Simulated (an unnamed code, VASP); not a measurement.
One calculation of Zr4Si9, two programs

```
Si Zr
1.0
     3.65677    0.00000    0.00000
     0.00000    7.51108    0.00000
     0.00000    0.00000   29.63511
Si Zr
18 8
Direct
  0.25000 0.83872 0.25308
  0.75000 0.04164 0.26605
  0.25000 0.40983 0.28959
  0.75000 0.35088 0.34976
  0.25000 0.71907 0.37330
  0.75000 0.92199 0.38627
  0.25000 0.29018 0.40981
  0.75000 0.23123 0.46997
  0.25000 0.59942 0.49351
  0.75000 0.80234 0.50649
  0.25000 0.17053 0.53003
  0.75000 0.11158 0.59019
  0.25000 0.47977 0.61373
  0.75000 0.68269 0.62670
  0.25000 0.05089 0.65024
  0.75000 0.99193 0.71041
  0.25000 0.36012 0.73395
  0.75000 0.56305 0.74692
  0.75000 0.68345 0.30708
  0.25000 0.07726 0.33226
  0.75000 0.56380 0.42730
  0.25000 0.95761 0.45248
  0.75000 0.44415 0.54752
  0.25000 0.83796 0.57270
  0.75000 0.32450 0.66774
  0.25000 0.71831 0.69292
```

Alike in both runs: task single point; functional PBEsol; k mesh 10 × 5 × 1; occupations gaussian, width 0.1 eV; no spin polarisation.

|  | VASP | unnamed code |
| --- | --- | --- |
| version | VASP 6.6.1 | unnamed code |
| potentials or method | VASP PAW PBE potentials, release 64 (Si, Zr_sv) | scalar-relativistic, plane waves, PAW |
| plane-wave cutoff (eV) | 520 | 420 |
| valence electrons in the cell | 168 | 168 |

|  | VASP | unnamed code | unnamed code less VASP |
| --- | --- | --- | --- |
| gap on the k mesh at the Fermi level (eV) | none | none | - |
| rms of the force components (eV/Å) | 0.353 | 0.353 | -0.0001 |

VASP's potentials were made for PBE, not for PBEsol. A gap of «none» marks a metal or a gap that the smearing closes. With one functional, cell and mesh, what is left measures potentials, basis and numerics. The unnamed code's warnings: xc potential rough in thin density.

Time and hardware:

- unnamed code: 51 s of wall time on 4 threads of an Intel Xeon 6975P-C (Granite Rapids), started by `dft run input.yaml --threads 4 --pin off --max-ram 10240MiB --backend cpu --events-out ev --progress --plain --runs-dir out`.

Each run was timed once on a shared host, so it is rough. A run may also have computed things that aren't shown. The unnamed code was a development build. These times show the scale of the cost.
